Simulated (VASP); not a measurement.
**LiB2C2: single point with PBEsol**

LiB2C2:

```xyz
5
Lattice="2.7146 0.0000 0.0000 -1.3573 2.3510 0.0000 0.0000 0.0000 7.1181" Properties=species:S:1:pos:R:3 pbc="T T T"
Li    0.0000    0.0000    3.5590
B     0.0000    1.5673    5.3372
B     1.3573    0.7837    1.7808
C     0.0000    1.5673    1.8380
C     1.3573    0.7837    5.2800
```

```json
{
 "Program": "VASP 6.6.1",
 "Task": "single point",
 "Functional": "PBEsol",
 "Potentials or basis": "VASP PAW PBE potentials, release 64 (Li_sv, B, C)",
 "Cutoff": "750 eV",
 "k mesh": "11 × 11 × 4",
 "Occupations": "methfessel-paxton, width 0.25 eV",
 "Spin": "no spin polarisation",
 "Dipole correction": "no",
 "Further INCAR settings": "ALGO = Normal; EDIFF = 1e-06; NBANDS = 16"
}
```

```yaml
Pressure: -2.5 GPa
Largest_force: 0.037 eV/Å
Band_gap_on_the_k_mesh: zero (an odd number of electrons rules out a gap without spin polarisation)
```

Forces in eV/Å, atoms in the order of the input:
```
Li   0.000  0.000  0.000
B    0.000  0.000 -0.003
B    0.000  0.000  0.003
C    0.000  0.000  0.037
C    0.000  0.000 -0.037
```

Stress tensor (GPa, compression positive):
```
-2.92  0.00  0.00
 0.00 -2.92  0.00
 0.00  0.00 -1.53
```

Levels at points of the mesh, in eV from the Fermi level:
```
           k point  band 6  band 7  band 8  band 9  band 10  band 11  band 12  band 13
(0.00, 0.00, 0.00)    0.57    0.57    0.64    0.64     4.93     9.78     9.78    10.21
(0.00, 0.00, 0.50)    0.59    0.59    0.62    0.62     7.28     7.44     9.82     9.82
```

Wall time 31 s on 1 thread of Intel Xeon 8481C (shared host), peak memory 0.22 GiB.

Caveat: the PAW data sets were made with another functional, which shifts forces and pressure a little; an odd number of electrons without spin polarisation forces a metal; a magnetic or distorted state may lie lower.
